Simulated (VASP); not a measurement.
Runs of VASP 6.6.1 on ZnS. The structure is that of space group F-43m (No. 216), or close to it. The cells are those of the table. 

```csv
task,cell,smearing,gap on the mesh (eV),pressure (GPa)
single point,"a = 3.733 Å, angles 60.0°, 2 atoms",gaussian 0.02 eV,3.01,5.6
relaxation of cell and atoms,"relaxed from a = 3.811 Å, angles 60.0°, 2 atoms",gaussian 0.01 eV,2.71,0.0
single point,"a = 3.811 Å, angles 60.0°, 2 atoms",gaussian 0.02 eV,2.71,0.0
single point,"a = 3.811 Å, angles 60.0°, 2 atoms",gaussian 0.01 eV,2.71,0.0
single point,"a = 3.772 Å, angles 60.0°, 2 atoms",gaussian 0.02 eV,2.86,(a)
```

Alike in all rows: level r2SCAN; potentials or basis VASP PAW PBE potentials, release 64 (Zn, S); no spin polarisation; k mesh 8 × 8 × 8; cutoff (eV) 550.

Problem. Fill in the values left out.

Solution. (a) 2.5.

Caveats: the PAW data sets were made with another functional, which shifts forces and pressure a little; the cell stands under pressure (at least some runs).

Wall times with 2 atoms in the input: r2SCAN single point (4 runs), 55 s to 3.6 min each; r2SCAN cell relaxation, 2.3 min. They ran on one MPI rank of Intel Xeon 8481C. Launch command: `mpirun -np 1 vasp_std > vasp.out`. This isn't a like-for-like benchmark. The hosts were shared with other jobs.
